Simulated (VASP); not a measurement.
Wanted: the native input for a VASP 6.6.1 run.

| Quantity | Value |
| --- | --- |
| Task | single point |
| Functional | PBEsol |
| Potentials or basis | VASP PAW PBE potentials, release 64 (Ag) |
| Cutoff | 500 eV |
| k mesh | 17 × 17 × 17 |
| Occupations | fermi-dirac, width 0.1 eV |
| Spin | no spin polarisation |
| Dipole correction | no |
| Further INCAR settings | ALGO = Normal; EDIFF = 1e-06; NBANDS = 12 |

The structure of Ag lies in POSCAR:

```
Ag
1.0
    0.0000000000      1.8924173160      1.8924173160
    1.8924173160      0.0000000000      1.8924173160
    1.8924173160      1.8924173160      0.0000000000
Ag
1
Direct
    0.0000000000      0.0000000000      0.0000000000
```

These files were run (other wordings do the same):

INCAR

```
SYSTEM = Ag
  PREC = Accurate
  ENCUT = 500
  EDIFF = 1E-6
  ISMEAR = -1
  SIGMA = 0.1
  LREAL = .FALSE.
  LASPH = .TRUE.
  NELM = 120
  ALGO = Normal
  ISIF = 2
  LWAVE = .FALSE.
  LCHARG = .FALSE.
  GGA = PS
  NBANDS = 12
  GGA_COMPAT = .FALSE.
```

KPOINTS

```
regular mesh
0
G
  17 17 17
  0 0 0
```

Potentials or basis: VASP PAW PBE potentials, release 64 (Ag).

The run is started by

```sh
$ cat potpaw_PBE.64/Ag/POTCAR > POTCAR
$ mpirun -np 1 vasp_std > vasp.out
```

Results of the run:

```json
{"Pressure": "43.1 GPa", "Band gap on the k mesh": "zero (an odd number of electrons rules out a gap without spin polarisation)"}
```

Caveat: the cell stands under pressure; the PAW data sets were made with another functional, which shifts forces and pressure a little.

Run time: 16 s on 1 thread of Intel Xeon 8259CL (shared host), peak memory 0.14 GiB.
